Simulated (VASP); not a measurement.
Input of a VASP 6.6.1 run:

The input INCAR:

```
SYSTEM = TaN
  ALGO = Normal
  EDIFF = 1E-6
  ENCUT = 700
  GGA = PS
  GGA_COMPAT = .FALSE.
  ISIF = 2
  ISMEAR = 0
  LASPH = .TRUE.
  LCHARG = .FALSE.
  LREAL = .FALSE.
  LWAVE = .FALSE.
  NBANDS = 16
  NELM = 120
  PREC = Accurate
  SIGMA = 0.15
```

File KPOINTS:

```
k-points
0
G
  20 20 20
  0 0 0
```

File POSCAR:

```
TaN
1.0
    0.0877016528      2.1925413199      2.1925413199
    2.1925413199      0.0877016528      2.1925413199
    2.1925413199      2.1925413199      0.0877016528
Ta N
1 1
Direct
    0.5000000000      0.5000000000      0.5000000000
    0.0000000000      0.0000000000      0.0000000000
```

Potentials or basis: VASP PAW PBE potentials, release 64 (Ta_sv_GW, N).

Launch:

```sh
$ cat potpaw_PBE.64/Ta_sv_GW/POTCAR potpaw_PBE.64/N/POTCAR > POTCAR
$ mpirun -np 1 vasp_std > vasp.out
```

(1) Predict the band gap on the k mesh.

(2) Predict the pressure.

Results:

(1) zero (bands 9 and 10 overlap by 3.81 eV).

(2) 22.7 GPa.

Caveat: the cell stands under pressure; the PAW data sets were made with another functional, which shifts forces and pressure a little; spin-orbit coupling is left out, which moves the levels of the heavy elements.

Timing: the PBEsol single point behind this (2 atoms in its input) took 2.7 min (wall time) on one MPI rank of Intel Xeon 6975P-C (Granite Rapids). The host was shared with other jobs.
